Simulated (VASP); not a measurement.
# TiMnF3 (Pm-3m) in VASP: further runs

The runs below take TiMnF3 through relaxation of cell and atoms, with r2SCAN.

All numbers are computed with VASP 6.6.1; they aren't measurements. Logs are shortened: lines on timing, memory, paths and dates and some standing lists are left out, and cuts for length are marked.

**1. The cell of the first run**

The structure is cubic, space group Pm-3m (No. 221). Conventional cell: a = 3.722 Å, b = 3.722 Å, c = 3.722 Å, α = 90.00°, β = 90.00°, γ = 90.00°. Within 2.5 Å of Ti (site symmetry m-3m) lie 6 F at 1.86 Å. Mn (site symmetry m-3m) has 12 F at 2.63 Å and 8 Ti at 3.22 Å within 3.5 Å. F (site symmetry 4/mmm) has 2 Ti at 1.86 Å within 2.5 Å.

**2. Relaxation of cell and atoms, r2SCAN, collinear spin, ferrimagnetic start**

POSCAR reads:

```
TiMnF3
1.0
    3.7217784900      0.0000000000      0.0000000000
    0.0000000000      3.7217784900      0.0000000000
    0.0000000000      0.0000000000      3.7217784900
Ti Mn F
1 1 3
Direct
    0.5000000000      0.5000000000      0.5000000000
    0.0000000000      0.0000000000      0.0000000000
    0.5000000000      0.5000000000      0.0000000000
    0.0000000000      0.5000000000      0.5000000000
    0.5000000000      0.0000000000      0.5000000000
```

INCAR.step1 reads:

```
ALGO = Normal ; EDIFF = 1E-4
ENCUT = 600 ; GGA = PE
ISMEAR = 0 ; ISPIN = 2
LASPH = T ; LCHARG = F
LMAXMIX = 4 ; LREAL = F
LWAVE = T ; MAGMOM = 1 -4.5 0 0 0
NELM = 150 ; PREC = Accurate
SIGMA = 0.01
```

INCAR.step2 reads:

```
ALGO = Normal ; EDIFF = 1E-6
EDIFFG = -0.01 ; ENCUT = 600
IBRION = 2 ; ISIF = 3
ISMEAR = 0 ; ISPIN = 2
ISTART = 1 ; LASPH = T
LCHARG = F ; LMAXMIX = 4
LMIXTAU = T ; LORBIT = 11
LREAL = F ; LWAVE = F
MAGMOM = 1 -4.5 0 0 0 ; METAGGA = R2SCAN
NELM = 150 ; NSW = 60
PREC = Accurate ; SIGMA = 0.01
```

KPOINTS reads:

```
k-points
0
Gamma
  5 5 5
```

Potentials or basis: VASP PAW PBE potentials, release 64 (Ti_sv, Mn_pv, F).

The run is started by

```console
$ cat potpaw_PBE.64/Ti_sv/POTCAR potpaw_PBE.64/Mn_pv/POTCAR potpaw_PBE.64/F/POTCAR > POTCAR
$ cp INCAR.step1 INCAR
$ mpirun -np 1 vasp_std > vasp.out
$ cp INCAR.step2 INCAR
$ mpirun -np 1 vasp_std > vasp.out
```

OUTCAR:

```text
EDIFF = 1E-6
   EDIFFG = -0.01
   ENCUT = 600
   IBRION = 2
   ISIF = 3
   ISMEAR = 0
   ISPIN = 2
   ISTART = 1
   LASPH = T
   LORBIT = 11
   LREAL = F
   METAGGA = R2SCAN
   NELM = 150
   NSW = 60
   PREC = Accurate

 ion  position               nearest neighbor table
   1  0.500  0.500  0.500-   3 1.86   4 1.86   5 1.86   3 1.86   5 1.86   4 1.86
   2  0.000  0.000  0.000-
   3  0.500  0.500  0.000-   1 1.86   1 1.86
   4  0.000  0.500  0.500-   1 1.86   1 1.86
   5  0.500  0.000  0.500-   1 1.86   1 1.86

  LATTYP: Found a simple cubic cell.
 ALAT       =     3.7217784900

  Lattice vectors:

 A1 = (   3.7217784900,   0.0000000000,   0.0000000000)
 A2 = (   0.0000000000,   3.7217784900,   0.0000000000)
 A3 = (   0.0000000000,   0.0000000000,   3.7217784900)

Analysis of symmetry for initial positions (statically):
=====================================================================
 Subroutine PRICEL returns:
 Original cell was already a primitive cell.

 Routine SETGRP: Setting up the symmetry group for a
 simple cubic supercell.

 Subroutine GETGRP returns: Found 48 space group operations
 (whereof 48 operations were pure point group operations)
 out of a pool of 48 trial point group operations.

The static configuration has the point symmetry O_h .

Analysis of symmetry for dynamics (positions and initial velocities):
=====================================================================
 Subroutine PRICEL returns:
 Original cell was already a primitive cell.

 Routine SETGRP: Setting up the symmetry group for a
 simple cubic supercell.

 Subroutine GETGRP returns: Found 48 space group operations
 (whereof 48 operations were pure point group operations)
 out of a pool of 48 trial point group operations.

The dynamic configuration has the point symmetry O_h .

Analysis of structural, dynamic, and magnetic symmetry:
=====================================================================
 Subroutine PRICEL returns:
 Original cell was already a primitive cell.

 Routine SETGRP: Setting up the symmetry group for a
 simple cubic supercell.

 Subroutine GETGRP returns: Found 48 space group operations
 (whereof 48 operations were pure point group operations)
 out of a pool of 48 trial point group operations.

The overall configuration has the point symmetry O_h .

 Subroutine INISYM returns: Found 48 space group operations
 (whereof 48 operations are pure point group operations),
 and found     1 'primitive' translations

----------------------------------------------------------------------------------------

                                     Primitive cell

  volume of cell :      51.5527

  direct lattice vectors                    reciprocal lattice vectors
     3.721778490  0.000000000  0.000000000     0.268688747  0.000000000  0.000000000
     0.000000000  3.721778490  0.000000000     0.000000000  0.268688747  0.000000000
     0.000000000  0.000000000  3.721778490     0.000000000  0.000000000  0.268688747

  length of vectors
     3.721778490  3.721778490  3.721778490     0.268688747  0.268688747  0.268688747

  position of ions in fractional coordinates (direct lattice)
     0.500000000  0.500000000  0.500000000
     0.000000000  0.000000000  0.000000000
     0.500000000  0.500000000  0.000000000
     0.000000000  0.500000000  0.500000000
     0.500000000  0.000000000  0.500000000

  ion indices of the primitive-cell ions
   primitive index   ion index
                 1           1
                 2           2
                 3           3
                 4           4
                 5           5

----------------------------------------------------------------------------------------

 KPOINTS: k-points

Automatic generation of k-mesh.
 Grid dimensions read from file:
 generate k-points for:    5    5    5

 Generating k-lattice:

  Cartesian coordinates                     Fractional coordinates (reciprocal lattice)
     0.053737749  0.000000000  0.000000000     0.200000000  0.000000000  0.000000000
     0.000000000  0.053737749  0.000000000     0.000000000  0.200000000  0.000000000
     0.000000000  0.000000000  0.053737749     0.000000000  0.000000000  0.200000000

  Length of vectors
     0.053737749  0.053737749  0.053737749

  Shift w.r.t. Gamma in fractional coordinates (k-lattice)
     0.000000000  0.000000000  0.000000000

 Subroutine IBZKPT returns following result:
 ===========================================

 Found     10 irreducible k-points:

 Following reciprocal coordinates:
            Coordinates               Weight
  0.000000  0.000000  0.000000      1.000000
  0.200000  0.000000  0.000000      6.000000
  0.400000  0.000000  0.000000      6.000000
  0.200000  0.200000  0.000000     12.000000
  0.400000  0.200000  0.000000     24.000000
  0.400000  0.400000  0.000000     12.000000
  0.200000  0.200000  0.200000      8.000000
  0.400000  0.200000  0.200000     24.000000
  0.400000  0.400000  0.200000     24.000000
  0.400000  0.400000  0.400000      8.000000
   k-points           NKPTS =     10   k-points in BZ     NKDIM =     10   number of bands    NBANDS=     29
   number of dos      NEDOS =    301   number of ions     NIONS =      5
   total plane-waves  NPLWV =  27000
   dimension x,y,z NGX =    30 NGY =   30 NGZ =   30
   dimension x,y,z NGXF=    60 NGYF=   60 NGZF=   60
   ions per type =               1   1   3
   NGX,Y,Z   is equivalent  to a cutoff of  13.40, 13.40, 13.40 a.u.
   NGXF,Y,Z  is equivalent  to a cutoff of  26.80, 26.80, 26.80 a.u.
 SYSTEM =  unknown system
   PREC   = accura    normal or accurate (medium, high low for compatibility)
   ISTART =      1    job   : 0-new  1-cont  2-samecut
   ICHARG =      0    charge: 1-file 2-atom 10-const
   ISPIN  =      2    spin polarized calculation?
   LNONCOLLINEAR =      F non collinear calculations
   LSORBIT =      F    spin-orbit coupling
   LASPH  =      T    aspherical Exc in radial PAW
   ENCUT  =  600.0 eV  44.10 Ry    6.64 a.u.   7.43  7.43  7.43*2*pi/ulx,y,z
   NELM   =    150;   NELMIN=  2; NELMDL=  0     # of ELM steps
   EDIFF  = 0.1E-05   stopping-criterion for ELM
   LREAL  =      F    real-space projection
   EDIFFG = -.1E-01   stopping-criterion for IOM
   NSW    =     60    number of steps for IOM
   IBRION =      2    ionic relax: 0-MD 1-quasi-New 2-CG
   NFREE  =      1    steps in history (QN), initial steepest desc. (CG)
   ISIF   =      3    stress and relaxation
   ISYM   =      2    0-nonsym 1-usesym 2-fastsym
   POTIM  = 0.5000    time-step for ionic-motion
   TEBEG  =    0.0;   TEEND  =   0.0 temperature during run
   PSTRESS=    0.0 pullay stress
   NELECT =      46.0000    total number of electrons
   NUPDOWN=      -1.0000    fix difference up-down
   EMIN   =  10.00;   EMAX   =-10.00  energy-range for DOS
   EFERMI =   0.00;   METHOD = LEGACY
   ISMEAR =     0;   SIGMA  =   0.01  broadening in eV -4-tet -1-fermi 0-gaus
   EFERMI_NEDOS =   21; number of points for ismear=-14 and -15
   IALGO  =     38    algorithm
   IMIX   =      4    mixing-type and parameters
     AMIX     =   0.40;   BMIX     =  1.00
     AMIX_MAG =   1.60;   BMIX_MAG =  1.00
  volume/ion in A,a.u.               =      10.31        69.58
  Fermi-wavevector in a.u.,A,eV,Ry     =   1.576075  2.978350 33.797047  2.484013
  Thomas-Fermi vector in A             =   2.676963
   LORBIT       =     11    0 simple, 1 ext, 2 COOP (PROOUT), +10 PAW based schemes
   METAGGA = R2SCAN    functional components
   LHFCALC =     F    Hartree Fock is set to
   AEXX    =    0.0000 exact exchange contribution
   IVDW    =     0    specifies the selected vdW correction
   LEPSILON=     F    determine dielectric tensor
   LRPA    =     F    only Hartree local field effects (RPA)
 conjugate gradient relaxation of ions
 spin polarized calculation
 Gauss-broadening in eV      SIGMA  =   0.01
  energy-cutoff  :      600.00
  volume of cell :       51.55
 maximum number of plane-waves:      1747
 NGX is ok and might be reduce to    30

--------------------------------------- Ionic step        1  -------------------------------------------

 number of electron      45.9999990 magnetization      -3.4242084

 Free energy of the ion-electron system (eV)
  ---------------------------------------------------
  ext. energy  EPLUGINS =         0.00000000
  ---------------------------------------------------
  free energy    TOTEN  =       -45.56014708 eV

  energy without entropy =      -45.55976460  energy(sigma->0) =      -45.55995584

------------------------ aborting loop because EDIFF is reached ----------------------------------------

  FORCE on cell =-STRESS in cart. coord.  units (eV):
  Direction    XX          YY          ZZ          XY          YZ          ZX
  --------------------------------------------------------------------------------------
  -------------------------------------------------------------------------------------
  Total       17.3082269     17.3082269     17.3082269     -0.0000000     -0.0000000      0.0000000
  in kB      537.9124504    537.9124504    537.9124504     -0.0000000     -0.0000000      0.0000000
  external PRESSURE =     537.9124504 kB  Pullay stress =       0.0000000 kB
[... 1408 lines left out ...]
  energy  without entropy=      -48.1651314466  energy(sigma->0) =      -48.16566997

--------------------------------------- Ionic step        4  -------------------------------------------

 number of electron      46.0000007 magnetization      -3.9999910

 Free energy of the ion-electron system (eV)
  ---------------------------------------------------
  ext. energy  EPLUGINS =         0.00000000
  ---------------------------------------------------
  free energy    TOTEN  =       -48.22424141 eV

  energy without entropy =      -48.22303981  energy(sigma->0) =      -48.22364061

 E-fermi :   5.5919     XC(G=0): -10.4708

 val. band max:        5.5877842234   @ k =   0.4000   0.2000   0.2000
 cond. band min:       5.5926946054   @ k =   0.4000   0.4000   0.2000
 fundamental gap:      0.0049103820
 Fermi energy:         5.5919220936

 spin component 1

 k-point     1 :       0.0000    0.0000    0.0000
  band No.  band energies     occupation
      1     -55.2142      1.00000
      2     -43.0053      1.00000
      3     -43.0053      1.00000
      4     -43.0053      1.00000
      5     -30.5292      1.00000
      6     -30.5292      1.00000
[... 664 lines left out ...]
  FREE ENERGIE OF THE ION-ELECTRON SYSTEM (eV)
  ---------------------------------------------------
  free  energy   TOTEN  =       -48.2242414106 eV

  energy  without entropy=      -48.2230398141  energy(sigma->0) =      -48.22364061

 reached required accuracy - stopping structural energy minimisation

 total charge

# of ion       s       p       d       tot
------------------------------------------
    1        2.109   6.094   1.907  10.110
    2        0.425   6.005   4.768  11.198
    3        1.750   4.383   0.000   6.133
    4        1.750   4.383   0.000   6.133
    5        1.750   4.383   0.000   6.133
--------------------------------------------------
tot          7.783  25.249   6.674  39.706

 magnetization (x)

# of ion       s       p       d       tot
------------------------------------------
    1        0.012   0.009   1.441   1.462
    2       -0.322  -0.006  -4.544  -4.872
    3       -0.004  -0.047   0.000  -0.051
    4       -0.004  -0.047   0.000  -0.051
    5       -0.004  -0.047   0.000  -0.051
--------------------------------------------------
tot         -0.321  -0.138  -3.103  -3.562
```

Wall time 16 min (1 thread of Intel Xeon Platinum 8488C (Sapphire Rapids), shared host); peak memory 0.23 GiB.

What came out:

```
Free energy                                           : -48.2242 eV
Relaxed volume                                        : 14.27 Å³/atom
Relaxed cell                                          : a = 4.148 Å, b = 4.148 Å, c = 4.148 Å, α = 90.00°, β = 90.00°, γ = 90.00°
Space group after relaxing (to 0.1 Å)                 : Pm-3m (No. 221)
Energy gained by relaxing                             : 532.8 meV/atom
Ionic steps                                           : 4
Pressure after relaxing                               : 0.0 GPa
Band gap on the k mesh                                : zero (filled and empty bands overlap)
Net moment                                            : -4.00 μB per cell
Site moments                                          : Ti +1.46; Mn -4.87; F -0.05 μB
Valence electrons inside the program's atomic spheres : Ti 10.11; Mn 11.20; F 6.13
```

The path:
| step | energy change (eV) | largest force (eV/Å) | pressure (GPa) | volume (Å³) |
| --- | --- | --- | --- | --- |
| 1 | 0.0000 | 0.0000 | 53.79 | 51.55 |
| 2 | -1.4538 | 0.0000 | -12.02 | 81.93 |
| 3 | -2.6061 | 0.0000 | 5.33 | 67.72 |
| 4 | -2.6641 | 0.0000 | -0.01 | 71.35 |

Final structure:
```xyz
5
Lattice="4.1477 0.0000 0.0000 0.0000 4.1477 0.0000 0.0000 0.0000 4.1477" Properties=species:S:1:pos:R:3 pbc="T T T"
Ti    2.0738    2.0738    2.0738
Mn    0.0000    0.0000    0.0000
F     2.0738    2.0738    0.0000
F     0.0000    2.0738    2.0738
F     2.0738    0.0000    2.0738
```

Caveat: the volume moved by over 15 % at a fixed basis, so the end points are rough; the PAW data sets were made with another functional, which shifts forces and pressure a little; a cell with one magnetic atom can't hold antiferromagnetic order, which such compounds often take; semilocal functionals often make such compounds metallic where correlation or magnetic order opens a gap, which also shifts bond lengths. With open d or f shells a metallic result of r2SCAN can be an artefact of self-interaction; +U or a hybrid may open a gap.

**3. Relaxation of cell and atoms, r2SCAN, collinear spin, ferrimagnetic start**

POSCAR is that of step 2.

INCAR.step1 reads:

```
ALGO = Normal ; EDIFF = 1E-4
ENCUT = 600 ; GGA = PE
ISMEAR = -1 ; ISPIN = 2
LASPH = True ; LCHARG = False
LMAXMIX = 4 ; LREAL = False
LWAVE = True ; MAGMOM = 1 -4.5 0 0 0
NELM = 150 ; PREC = Accurate
SIGMA = 0.1
```

INCAR.step2 reads:

```
ALGO = Normal ; EDIFF = 1E-6
EDIFFG = -0.01 ; ENCUT = 600
IBRION = 2 ; ISIF = 3
ISMEAR = -1 ; ISPIN = 2
ISTART = 1 ; LASPH = True
LCHARG = False ; LMAXMIX = 4
LMIXTAU = True ; LORBIT = 11
LREAL = False ; LWAVE = False
MAGMOM = 1 -4.5 0 0 0 ; METAGGA = R2SCAN
NELM = 150 ; NSW = 60
PREC = Accurate ; SIGMA = 0.1
```

KPOINTS is that of step 2.

Potentials or basis: VASP PAW PBE potentials, release 64 (Ti_sv, Mn_pv, F).

The run is started by

```console
$ cat potpaw_PBE.64/Ti_sv/POTCAR potpaw_PBE.64/Mn_pv/POTCAR potpaw_PBE.64/F/POTCAR > POTCAR
$ cp INCAR.step1 INCAR
$ mpirun -np 1 vasp_std > vasp.out
$ cp INCAR.step2 INCAR
$ mpirun -np 1 vasp_std > vasp.out
```

It took 12 min on 1 thread of Intel Xeon 6975P-C (Granite Rapids), shared host; peak memory 0.23 GiB.

Results (log left out):

- Free energy: -48.3021 eV
- Relaxed volume: 14.31 Å³/atom
- Relaxed cell: a = 4.151 Å, b = 4.151 Å, c = 4.151 Å, α = 90.00°, β = 90.00°, γ = 90.00°
- Space group after relaxing (to 0.1 Å): Pm-3m (No. 221)
- Energy gained by relaxing: 529.5 meV/atom
- Ionic steps: 4
- Pressure after relaxing: -0.1 GPa
- Band gap on the k mesh: zero (filled and empty bands overlap)
- Net moment: -4.00 μB per cell
- Site moments: Ti +1.47; Mn -4.87; F -0.05 μB
- Valence electrons inside the program's atomic spheres: Ti 10.11; Mn 11.20; F 6.13

Step by step:
| step | energy change (eV) | largest force (eV/Å) | pressure (GPa) | volume (Å³) |
| --- | --- | --- | --- | --- |
| 1 | 0.0000 | 0.0000 | 55.07 | 51.55 |
| 2 | -1.4261 | 0.0000 | -12.22 | 82.77 |
| 3 | -2.5872 | 0.0000 | 5.41 | 67.74 |
| 4 | -2.6474 | 0.0000 | -0.11 | 71.54 |

Final structure:
```cif
data_structure
_symmetry_space_group_name_H-M 'P 1'
_symmetry_Int_Tables_number 1
_cell_length_a 4.1513
_cell_length_b 4.1513
_cell_length_c 4.1513
_cell_angle_alpha 90.000
_cell_angle_beta 90.000
_cell_angle_gamma 90.000
_cell_volume 71.54
loop_
_atom_site_label
_atom_site_type_symbol
_atom_site_fract_x
_atom_site_fract_y
_atom_site_fract_z
_atom_site_occupancy
Ti1 Ti 0.50000 0.50000 0.50000 1
Mn1 Mn 0.00000 0.00000 0.00000 1
F1 F 0.50000 0.50000 0.00000 1
F2 F 0.00000 0.50000 0.50000 1
F3 F 0.50000 0.00000 0.50000 1
```

Levels at points of the mesh, in eV from the Fermi level:
Spin up:
```csv
k point,band 18,band 19,band 20,band 21,band 22,band 23,band 24,band 25
"(0.00, 0.00, 0.00)",-7.07,-7.07,-1.43,-0.84,-0.84,-0.84,0.31,0.31
```
Spin down:
| k point | band 21 | band 22 | band 23 | band 24 | band 25 | band 26 | band 27 | band 28 | band 29 |
| --- | --- | --- | --- | --- | --- | --- | --- | --- | --- |
| (0.00, 0.00, 0.00) | -5.60 | -5.42 | -5.42 | -5.42 | -3.57 | 1.71 | 1.71 | 1.71 | 2.49 |

Caveat: the volume moved by over 15 % at a fixed basis, so the end points are rough; the PAW data sets were made with another functional, which shifts forces and pressure a little; a cell with one magnetic atom can't hold antiferromagnetic order, which such compounds often take; semilocal functionals often make such compounds metallic where correlation or magnetic order opens a gap, which also shifts bond lengths.

The gap in the log of VASP goes by the Fermi energy; the results here count the filled bands.